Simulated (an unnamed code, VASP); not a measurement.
## One calculation of CuO, two programs

The input INCAR:

```
ALGO = Normal
EDIFF = 1E-6
ENCUT = 820
GGA = PS
GGA_COMPAT = F
ISIF = 2
ISMEAR = -1
LASPH = T
LCHARG = F
LREAL = F
LWAVE = F
NBANDS = 33
NELM = 120
PREC = Accurate
SIGMA = 0.05
```

Contents of KPOINTS:

```
k-points
0
Gamma
  9 9 5
```

File POSCAR:

```
CuO
1.0
    2.0041536028     -2.1678123362      0.0000000000
    2.0041536028      2.1678123362      0.0000000000
    0.0000000000      0.0000000000      5.1900742137
Cu O
2 2
Direct
    0.5000000000      0.0000000000      0.0000000000
    0.0000000000      0.5000000000      0.5000000000
    0.5000000000      0.5000000000      0.2500000000
    0.5000000000      0.5000000000      0.7500000000
```

Contents of input.yaml:

```yaml
crystal:
  lattice:
    - [2.0041536028, -2.1678123362, 0.0]
    - [2.0041536028, 2.1678123362, 0.0]
    - [0.0, 0.0, 5.1900742137]
  atoms:
    - { symbol: Cu, position: [0.5, 0.0, 0.0] }
    - { symbol: Cu, position: [0.0, 0.5, 0.5] }
    - { symbol: O, position: [0.5, 0.5, 0.25] }
    - { symbol: O, position: [0.5, 0.5, 0.75] }
hamiltonian:
  xc: pbesol
  pseudopotentials: { kind: paw }
kpoints:
  mp_grid: { grid: [9, 9, 5] }
scf:
  occupations: { method: fermi_dirac, width: 0.05 }
output:
  forces: true
  stress: true
  eigenvalues: true
```

Alike in both runs: task single point; functional PBEsol; k mesh 9 × 9 × 5; occupations fermi-dirac, width 0.05 eV; no spin polarisation.

|  | VASP | unnamed code |
| --- | --- | --- |
| version | VASP 6.6.1 | unnamed code |
| potentials or method | VASP PAW PBE potentials, release 64 (Cu_sv_GW, O) | unnamed-code PAW |
| plane-wave cutoff (eV) | 820 | 420 |
| valence electrons in the cell | 50 | 50 |

```tsv
	VASP	unnamed code	unnamed code less VASP
gap on the k mesh at the Fermi level (eV)	none	none	-
pressure (GPa)	-9.6	-8.8	+0.77
traceless stress, the component that is largest in VASP (GPa)	-2.27	-2.30	-0.037
```

VASP's potentials were made for PBE, not for PBEsol. A gap of «none» marks a metal or a gap that the smearing closes. With one functional, cell and mesh, what is left measures potentials, basis and numerics.

How long it took:

- unnamed code: 2.6 s of wall time on 2 threads of an AMD EPYC 7R13 (Zen 3), started by `dft run input.yaml --threads 2 --pin off --max-ram 5632MiB --backend cpu --events-out ev --progress --plain --runs-dir out`.

Each run was timed once on a shared host, so it is rough. A run may also have computed things that aren't shown. The unnamed code was a development build.
